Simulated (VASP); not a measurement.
# Cs7CrSn8I24 (a cell with a defect) in VASP: a series of runs

Cs7CrSn8I24 (a cell with a defect) is run at these levels: PBEsol; tasks: single point.

Program: VASP 6.6.1. These are calculated values, not measurements. Logs are shortened: lines on timing, memory, paths and dates and some standing lists are left out, and cuts for length are marked.

### Step 1. The cell of the first run

The cell holds a defect, 40 atoms: a = 12.314 Å, b = 12.314 Å, c = 12.314 Å, α = 90.00°, β = 90.00°, γ = 90.00°.

### Step 2. Single point, PBEsol, collinear spin, ferromagnetic start

INCAR reads:

```
SYSTEM = Cs7CrSn8I24
ALGO = Normal ; EDIFF = 1E-6
ENCUT = 520 ; GGA = PS
ISIF = 2 ; ISMEAR = -1
ISPIN = 2 ; ISYM = 0
LASPH = .TRUE. ; LCHARG = .TRUE.
LELF = .TRUE. ; LMAXMIX = 4
LORBIT = 11 ; LREAL = Auto
LUSENCCL = .FALSE. ; LVHAR = .TRUE.
LWAVE = .FALSE. ; MAGMOM = 0 0 0 0 0 0 0 1 0 0 0 0 0 0 0 0 0 0 0 0 0 0 0 0 0 0 0 0 0 0 0 0 0 0 0 0 0 0 0 0
NBANDS = 208 ; NELM = 150
PREC = Accurate ; SIGMA = 0.05
```

KPOINTS reads:

```
Automatic mesh
0
Gamma
  1 1 1
  0.25 0.25 0.25
```

POSCAR reads:

```
Cs7CrSn8I24
1.0
   12.3144620000      0.0000000000      0.0000000000
    0.0000000000     12.3144620000      0.0000000000
    0.0000000000      0.0000000000     12.3144620000
Cs Cr Sn I
7 1 8 24
Direct
    0.9910670000      0.0010670000      0.0006630000
    0.9897600000      0.9876580000      0.5285120000
    0.9884130000      0.5019600000      0.9791030000
    0.9962720000      0.5131070000      0.5229450000
    0.4925660000      0.0098550000      0.9925020000
    0.5220210000      0.0095520000      0.5318800000
    0.5097800000      0.5145050000      0.9705880000
    0.3672850000      0.4290090000      0.2993920000
    0.2528990000      0.2309190000      0.2446320000
    0.2624390000      0.2632670000      0.7420610000
    0.2497030000      0.7466960000      0.2618680000
    0.2518100000      0.7595660000      0.7583330000
    0.7654190000      0.2490820000      0.2559670000
    0.7600030000      0.2544930000      0.7532750000
    0.7537990000      0.7478440000      0.2598380000
    0.7500190000      0.7531720000      0.7586890000
    0.2319480000      0.2293970000      0.9980540000
    0.3014920000      0.3065030000      0.4918480000
    0.2613170000      0.7778480000      0.0106670000
    0.2241180000      0.7425050000      0.5099180000
    0.7875390000      0.2543160000      0.0041380000
    0.7457900000      0.2369170000      0.5044530000
    0.7407880000      0.7421960000      0.0103010000
    0.7581480000      0.7632930000      0.5097210000
    0.0103310000      0.1911850000      0.2785860000
    0.0108880000      0.2576740000      0.7255940000
    0.9902200000      0.8007070000      0.2517700000
    0.0005550000      0.7596770000      0.7724250000
    0.5127060000      0.2890390000      0.2102610000
    0.5098750000      0.2502920000      0.7806880000
    0.4725810000      0.6301190000      0.2773230000
    0.5010200000      0.7660080000      0.7573160000
    0.3238970000      0.9939060000      0.2774770000
    0.2560350000      0.0115550000      0.7264000000
    0.1690260000      0.5057100000      0.2434590000
    0.2472510000      0.5101210000      0.7842190000
    0.7054640000      0.9988480000      0.2458870000
    0.7574140000      0.0037600000      0.7666600000
    0.8096060000      0.4984910000      0.2594950000
    0.7589900000      0.5038600000      0.7535550000
```

Potentials or basis: VASP PAW PBE potentials, release 64 (Cs_sv, Cr_pv, Sn_d, I).

Started as:

```
$ cat potpaw_PBE.64/Cs_sv/POTCAR potpaw_PBE.64/Cr_pv/POTCAR potpaw_PBE.64/Sn_d/POTCAR potpaw_PBE.64/I/POTCAR > POTCAR
$ mpirun -np 1 vasp_std > vasp.out
```

OUTCAR:

```text
SYSTEM = Cs7CrSn8I24
   EDIFF = 1E-6
   ENCUT = 520
   GGA = PS
   ISIF = 2
   ISMEAR = -1
   ISPIN = 2
   ISYM = 0
   LASPH = .TRUE.
   LORBIT = 11
   LREAL = Auto
   NELM = 150
   PREC = Accurate

 ion  position               nearest neighbor table
   1  0.991  0.001  0.001-
   2  0.990  0.988  0.529-
   3  0.988  0.502  0.979-
   4  0.996  0.513  0.523-
   5  0.493  0.010  0.993-
   6  0.522  0.010  0.532-
   7  0.510  0.515  0.971-
   8  0.367  0.429  0.299-  35 2.71  29 2.72  31 2.81   9 2.90  18 2.92
   9  0.253  0.231  0.245-   8 2.90  17 3.05  25 3.06  33 3.07  18 3.24  29 3.31  35 3.54
  10  0.262  0.263  0.742-  30 3.09  36 3.09  26 3.11  34 3.11  18 3.16  17 3.20
  11  0.250  0.747  0.262-  20 3.07  31 3.10  19 3.12  35 3.14  33 3.18  27 3.27
  12  0.252  0.760  0.758-  32 3.07  20 3.09  36 3.09  28 3.10  19 3.12  34 3.13
  13  0.765  0.249  0.256-  22 3.07  25 3.11  21 3.11  39 3.12  37 3.17  29 3.20
  14  0.760  0.254  0.753-  40 3.07  22 3.08  38 3.09  30 3.10  21 3.11  26 3.11
  15  0.754  0.748  0.260-  27 2.98  23 3.08  24 3.08  39 3.15  37 3.15
  16  0.750  0.753  0.759-  24 3.07  32 3.07  40 3.07  38 3.09  28 3.09  23 3.10
  17  0.232  0.229  0.998-   9 3.05  10 3.20
  18  0.301  0.307  0.492-   8 2.92  10 3.16   9 3.24
  19  0.261  0.778  0.011-  12 3.12  11 3.12
  20  0.224  0.743  0.510-  11 3.07  12 3.09
  21  0.788  0.254  0.004-  14 3.11  13 3.11
  22  0.746  0.237  0.504-  13 3.07  14 3.08
  23  0.741  0.742  0.010-  15 3.08  16 3.10
  24  0.758  0.763  0.510-  16 3.07  15 3.08
  25  0.010  0.191  0.279-   9 3.06  13 3.11
  26  0.011  0.258  0.726-  10 3.11  14 3.11
  27  0.990  0.801  0.252-  15 2.98  11 3.27
  28  0.001  0.760  0.772-  16 3.09  12 3.10
  29  0.513  0.289  0.210-   8 2.72  13 3.20   9 3.31
  30  0.510  0.250  0.781-  10 3.09  14 3.10
  31  0.473  0.630  0.277-   8 2.81  11 3.10
  32  0.501  0.766  0.757-  12 3.07  16 3.07
  33  0.324  0.994  0.277-   9 3.07  11 3.18
  34  0.256  0.012  0.726-  10 3.11  12 3.13
  35  0.169  0.506  0.243-   8 2.71  11 3.14   9 3.54
  36  0.247  0.510  0.784-  12 3.09  10 3.09
  37  0.705  0.999  0.246-  15 3.15  13 3.17
  38  0.757  0.004  0.767-  16 3.09  14 3.09
  39  0.810  0.498  0.259-  13 3.12  15 3.15
  40  0.759  0.504  0.754-  14 3.07  16 3.07

IMPORTANT INFORMATION: All symmetrisations will be switched off!
NOSYMM: (Re-)initialisation of all symmetry stuff for point group C_1.

----------------------------------------------------------------------------------------

                                     Primitive cell

  volume of cell :    1867.4386

  direct lattice vectors                    reciprocal lattice vectors
    12.314462000  0.000000000  0.000000000     0.081205334  0.000000000  0.000000000
     0.000000000 12.314462000  0.000000000     0.000000000  0.081205334  0.000000000
     0.000000000  0.000000000 12.314462000     0.000000000  0.000000000  0.081205334

  length of vectors
    12.314462000 12.314462000 12.314462000     0.081205334  0.081205334  0.081205334

  position of ions in fractional coordinates (direct lattice)
     0.991067000  0.001067000  0.000663000
     0.989760000  0.987658000  0.528512000
     0.988413000  0.501960000  0.979103000
     0.996272000  0.513107000  0.522945000
     0.492566000  0.009855000  0.992502000
     0.522021000  0.009552000  0.531880000
[... 32 lines left out ...]
     0.809606000  0.498491000  0.259495000
     0.758990000  0.503860000  0.753555000

  ion indices of the primitive-cell ions
   primitive index   ion index
                 1           1
                 2           2
                 3           3
                 4           4
                 5           5
                 6           6
[... 32 lines left out ...]
                39          39
                40          40

----------------------------------------------------------------------------------------

 KPOINTS: Automatic mesh

Automatic generation of k-mesh.
 Grid dimensions read from file:
 generate k-points for:    1    1    1

 Generating k-lattice:

[... 47 lines left out ...]
  ---------------------------------------------------
  free energy    TOTEN  =      -126.20856265 eV

  energy without entropy =     -126.20802728  energy(sigma->0) =     -126.20829496

 E-fermi :   3.1261     XC(G=0):  -7.7058

 val. band max:        2.7744709867   @ k =   0.2500  -0.2500   0.2500
 cond. band min:       3.4759085108   @ k =  -0.2500  -0.2500   0.2500
 fundamental gap:      0.7014375242
 Fermi energy:         3.1261171772

 spin component 1

 k-point     1 :       0.2500    0.2500    0.2500
  band No.  band energies     occupation
      1     -40.6515      1.00000
      2     -40.5835      1.00000
      3     -40.4925      1.00000
      4     -19.2864      1.00000
      5     -19.2607      1.00000
      6     -19.2595      1.00000
[... 757 lines left out ...]
    188       4.2651      0.00000
    189       4.3035      0.00000
 Fermi energy:         3.1261171772

 spin component 2

 k-point     1 :       0.2500    0.2500    0.2500
  band No.  band energies     occupation
      1     -36.8782      1.00000
      2     -36.7629      1.00000
      3     -36.5268      1.00000
      4     -19.2864      1.00000
      5     -19.2605      1.00000
      6     -19.2594      1.00000
[... 757 lines left out ...]
    188       5.0685      0.00000
    189       5.1738      0.00000
 [bands above 189 left out]

------------------------ aborting loop because EDIFF is reached ----------------------------------------

  FORCE on cell =-STRESS in cart. coord.  units (eV):
  Direction    XX          YY          ZZ          XY          YZ          ZX
  --------------------------------------------------------------------------------------
  -------------------------------------------------------------------------------------
  Total       -5.2888742     -6.6356628     -4.4302391      0.0064278      0.7583797      0.5352140
  in kB       -4.5376134     -5.6930967     -3.8009436      0.0055148      0.6506553      0.4591893
  external PRESSURE =      -4.6772179 kB  Pullay stress =       0.0000000 kB

 VOLUME and BASIS-vectors are now :
 -----------------------------------------------------------------------------
  energy-cutoff  :      520.00
  volume of cell :     1867.44
      direct lattice vectors                 reciprocal lattice vectors
    12.314462000  0.000000000  0.000000000     0.081205334  0.000000000  0.000000000
     0.000000000 12.314462000  0.000000000     0.000000000  0.081205334  0.000000000
     0.000000000  0.000000000 12.314462000     0.000000000  0.000000000  0.081205334

 POSITION                                       TOTAL-FORCE (eV/Angst)
 -----------------------------------------------------------------------------------
     12.20446      0.01314      0.00816         0.003629      0.006808     -0.004207
     12.18836     12.16248      6.50834         0.003429     -0.000990     -0.001396
     12.17177      6.18137     12.05713         0.001397      0.004775      0.002773
     12.26855      6.31864      6.43979        -0.001035     -0.004517      0.000188
      6.06569      0.12136     12.22213         0.003214     -0.001736     -0.003671
      6.42841      0.11763      6.54982        -0.001089      0.006430      0.002875
[... 32 lines left out ...]
      9.96986      6.13865      3.19554        -0.004724      0.011093     -0.000252
      9.34655      6.20476      9.27962         0.001623     -0.001357      0.000392
 -----------------------------------------------------------------------------------
    total drift:                               -0.008437      0.003427      0.009963

  FREE ENERGIE OF THE ION-ELECTRON SYSTEM (eV)
  ---------------------------------------------------
  free  energy   TOTEN  =      -126.2085626484 eV

  energy  without entropy=     -126.2080272802  energy(sigma->0) =     -126.20829496

 total charge

# of ion       s       p       d       tot
------------------------------------------
    1        1.841   4.695   0.018   6.554
    2        1.842   4.694   0.019   6.555
    3        1.842   4.694   0.020   6.556
    4        1.841   4.695   0.018   6.554
    5        1.841   4.695   0.018   6.554
    6        1.842   4.695   0.018   6.555
[... 32 lines left out ...]
   39        1.508   2.766   0.010   4.284
   40        1.510   2.771   0.013   4.294
--------------------------------------------------
tot         60.399 110.721  84.577 255.698

 magnetization (x)

# of ion       s       p       d       tot
------------------------------------------
    1        0.000   0.000   0.000   0.000
    2        0.000   0.000   0.000   0.000
    3        0.000   0.000   0.000   0.000
    4        0.000   0.000   0.000   0.000
    5        0.000   0.000   0.000   0.000
    6        0.000   0.000   0.000   0.000
[... 32 lines left out ...]
   39        0.000   0.001   0.000   0.001
   40        0.000   0.000   0.000   0.000
--------------------------------------------------
tot          0.077   0.204   3.909   4.191
```

Run time: 9.6 min. Hardware: 1 × NVIDIA H100 80GB with 1 thread of AMD EPYC 7R13 (Zen 3), shared host; peak memory 3.6 GiB.

What came out:

```yaml
Free_energy: -126.2086 eV
Pressure: -0.5 GPa
Largest_force: 0.043 eV/Å
Band_gap_on_the_k_mesh: 0.70 eV
Net_moment: 5.00 μB per cell
Site_moments: Cs +0.00; Cr +3.95; Sn +0.10, +0.03, +0.02, +0.00, +0.01 (each value once); I +0.01, +0.00, -0.00, +0.03 (each value once) μB
Valence_electrons_inside_the_program's_atomic_spheres: Cs 6.55, 6.56 (each value once); Cr 10.56; Sn 12.06, 12.03, 12.02, 12.04, 12.05 (each value once); I 4.29, 4.28, 4.30 (each value once)
```

Forces in eV/Å, atoms in the order of the input:
```
Cs   0.004  0.007 -0.004
Cs   0.003 -0.001 -0.001
Cs   0.001  0.005  0.003
Cs  -0.001 -0.005  0.000
Cs   0.003 -0.002 -0.004
Cs  -0.001  0.006  0.003
Cs   0.002  0.004 -0.004
Cr   0.018  0.030  0.007
Sn  -0.010  0.024 -0.001
Sn  -0.006 -0.015  0.016
Sn   0.024 -0.035 -0.003
Sn   0.003  0.001  0.008
Sn  -0.005  0.010  0.016
Sn   0.010 -0.008 -0.009
Sn   0.019 -0.018 -0.007
Sn   0.009  0.007  0.010
I    0.000 -0.012 -0.015
I   -0.005 -0.004  0.014
I   -0.011 -0.003  0.017
I    0.000  0.006 -0.015
I   -0.004 -0.011  0.017
I    0.007  0.013 -0.012
I   -0.017  0.000 -0.011
I    0.006 -0.002  0.007
I   -0.015 -0.006 -0.008
I   -0.012  0.004 -0.002
I   -0.002  0.004 -0.003
I    0.002 -0.004  0.000
I   -0.002  0.001 -0.013
I    0.006  0.004 -0.011
I   -0.006  0.027  0.011
I   -0.002 -0.004  0.000
I   -0.004 -0.008 -0.003
I    0.002 -0.014 -0.002
I   -0.011 -0.016  0.000
I    0.002  0.007 -0.009
I   -0.001 -0.001  0.006
I   -0.003 -0.001  0.003
I   -0.005  0.011  0.000
I    0.002 -0.001  0.000
```

Stress tensor (GPa, compression positive):
```
-0.45  0.00  0.05
 0.00 -0.57  0.07
 0.05  0.07 -0.38
```

Caveat: the PAW data sets were made with another functional, which shifts forces and pressure a little; spin-orbit coupling is left out, which moves the levels of the heavy elements.

### Step 3. Single point, PBEsol, collinear spin, ferromagnetic start

INCAR reads:

```
SYSTEM = Cs7CrSn8I24
PREC     = Accurate       ! precision mode
ENCUT    = 520            ! plane-wave cutoff, eV
EDIFF    = 1E-6           ! SCF threshold, eV
ISMEAR   = -1             ! smearing method
SIGMA    = 0.05           ! smearing width, eV
LREAL    = Auto         
LASPH    = .TRUE.         ! aspherical terms in the spheres
NELM     = 150            ! most SCF steps
ALGO     = Normal         ! electronic algorithm
ISIF     = 2              ! what is computed and relaxed
LWAVE    = .FALSE.        ! write WAVECAR
LCHARG   = .TRUE.         ! write CHGCAR
ISPIN    = 2              ! spin polarisation
MAGMOM   = 0 0 0 0 0 0 0 5 0 0 0 0 0 0 0 0 0 0 0 0 0 0 0 0 0 0 0 0 0 0 0 0 0 0 0 0 0 0 0 0 ! initial moments
LORBIT   = 11             ! projections on sites
LMAXMIX  = 4              ! l up to which the mixer works
GGA      = PS             ! functional
LELF     = .TRUE.         ! ELF
LVHAR    = .TRUE.       
NBANDS   = 208            ! bands
ISYM     = 0            
LUSENCCL = .FALSE.
```

KPOINTS is that of step 2.

POSCAR reads:

```
Cs7CrSn8I24
1.0
   12.3144620000      0.0000000000      0.0000000000
    0.0000000000     12.3144620000      0.0000000000
    0.0000000000      0.0000000000     12.3144620000
Cs Cr Sn I
7 1 8 24
Direct
    0.0024490000      0.0115780000      0.9883040000
    0.9925650000      0.9849080000      0.5238030000
    0.9846420000      0.5104400000      0.9838490000
    0.9926780000      0.5028380000      0.5230220000
    0.5007930000      0.0067490000      0.9927230000
    0.5242280000      0.0163850000      0.5315030000
    0.5023740000      0.5171230000      0.9713830000
    0.3660960000      0.4285150000      0.3032360000
    0.2545760000      0.2287190000      0.2465080000
    0.2624960000      0.2615250000      0.7442490000
    0.2488340000      0.7442220000      0.2617190000
    0.2511430000      0.7579970000      0.7573500000
    0.7659910000      0.2497910000      0.2565380000
    0.7599820000      0.2549260000      0.7550170000
    0.7549940000      0.7497980000      0.2588050000
    0.7490560000      0.7535940000      0.7582680000
    0.2406780000      0.2300630000      0.9993630000
    0.2983720000      0.3031340000      0.4936450000
    0.2697520000      0.7739940000      0.0093220000
    0.2131170000      0.7396440000      0.5086680000
    0.7865000000      0.2540780000      0.0055210000
    0.7512480000      0.2432070000      0.5057280000
    0.7278700000      0.7467860000      0.0095510000
    0.7655170000      0.7616890000      0.5088220000
    0.0110800000      0.1908730000      0.2762640000
    0.0109680000      0.2518820000      0.7324500000
    0.9894750000      0.8028820000      0.2368260000
    0.9996410000      0.7623560000      0.7785550000
    0.5132280000      0.2892880000      0.2155260000
    0.5100240000      0.2507680000      0.7798540000
    0.4704500000      0.6297980000      0.2830310000
    0.5002450000      0.7619820000      0.7458940000
    0.3244350000      0.9914530000      0.2790290000
    0.2565710000      0.0097370000      0.7270940000
    0.1681210000      0.5037870000      0.2445000000
    0.2420380000      0.5084060000      0.7829440000
    0.7045440000      0.0013790000      0.2522670000
    0.7546980000      0.0043090000      0.7645690000
    0.8086230000      0.5007580000      0.2575460000
    0.7601630000      0.5043160000      0.7572170000
```

Potentials or basis: VASP PAW PBE potentials, release 64 (Cs_sv, Cr_pv, Sn_d, I).

Started as:

```
$ cat potpaw_PBE.64/Cs_sv/POTCAR potpaw_PBE.64/Cr_pv/POTCAR potpaw_PBE.64/Sn_d/POTCAR potpaw_PBE.64/I/POTCAR > POTCAR
$ mpirun -np 1 vasp_std > vasp.out
```

Wall time 8.5 min (1 × NVIDIA H100 80GB with 1 thread of AMD EPYC 7R13 (Zen 3), shared host); peak memory 3.6 GiB.

Results (log left out):

* Free energy: -126.2151 eV
* Pressure: -0.5 GPa
* Largest force: 0.028 eV/Å
* Band gap on the k mesh: 0.71 eV
* Net moment: 5.00 μB per cell
* Site moments: Cs +0.00; Cr +3.95; Sn +0.10, +0.03, +0.02, +0.00, +0.01 (each value once); I +0.01, +0.00, -0.00, +0.03 (each value once) μB
* Valence electrons inside the program's atomic spheres: Cs 6.55, 6.56 (each value once); Cr 10.56; Sn 12.06, 12.03, 12.01, 12.04, 12.02, 12.05 (each value once); I 4.29, 4.28, 4.30 (each value once)

Forces on the atoms (eV/Å):
```
Cs   0.000  0.005 -0.004
Cs   0.000  0.007  0.008
Cs   0.001  0.000  0.001
Cs  -0.003 -0.004  0.003
Cs  -0.003  0.001 -0.004
Cs  -0.005  0.004  0.003
Cs   0.000  0.000 -0.001
Cr   0.015  0.014  0.000
Sn  -0.003  0.026  0.003
Sn  -0.019 -0.010  0.010
Sn   0.012 -0.011  0.007
Sn   0.007 -0.007 -0.012
Sn   0.003  0.011  0.010
Sn   0.017  0.003  0.001
Sn   0.016 -0.018  0.002
Sn   0.009  0.010 -0.003
I   -0.005 -0.012 -0.006
I    0.000  0.000  0.011
I   -0.012 -0.007  0.017
I    0.004  0.008 -0.015
I   -0.004 -0.014  0.016
I   -0.002  0.004 -0.008
I   -0.013 -0.002 -0.007
I    0.007 -0.006  0.004
I   -0.011 -0.001 -0.006
I   -0.010  0.001 -0.009
I    0.005  0.003  0.001
I    0.008  0.000 -0.001
I   -0.001  0.003 -0.011
I    0.014  0.008 -0.009
I    0.001  0.016  0.005
I   -0.006  0.000  0.010
I   -0.002 -0.007 -0.003
I    0.001 -0.007  0.002
I   -0.017 -0.021 -0.005
I    0.002  0.012 -0.008
I    0.004 -0.014  0.000
I    0.004 -0.005  0.000
I   -0.007  0.008  0.000
I   -0.006  0.000 -0.003
```

Stress tensor (GPa, compression positive):
```
-0.44  0.00  0.06
 0.00 -0.56  0.07
 0.06  0.07 -0.39
```

Levels at points of the mesh, in eV from the valence-band top:
Spin up:
```csv
k point,band 176,band 177,band 178,band 179,band 180,band 181,band 182,band 183,band 184,band 185
"(0.25, 0.25, 0.25)",-0.66,-0.59,-0.50,-0.36,-0.02,1.05,1.07,1.20,1.25,1.31
```
Spin down:
| k point | band 172 | band 173 | band 174 | band 175 | band 176 | band 177 | band 178 | band 179 |
| --- | --- | --- | --- | --- | --- | --- | --- | --- |
| (0.25, 0.25, 0.25) | -1.50 | -1.44 | -1.36 | -1.13 | 0.77 | 1.05 | 1.09 | 1.22 |

Caveat: the PAW data sets were made with another functional, which shifts forces and pressure a little; spin-orbit coupling is left out, which moves the levels of the heavy elements.
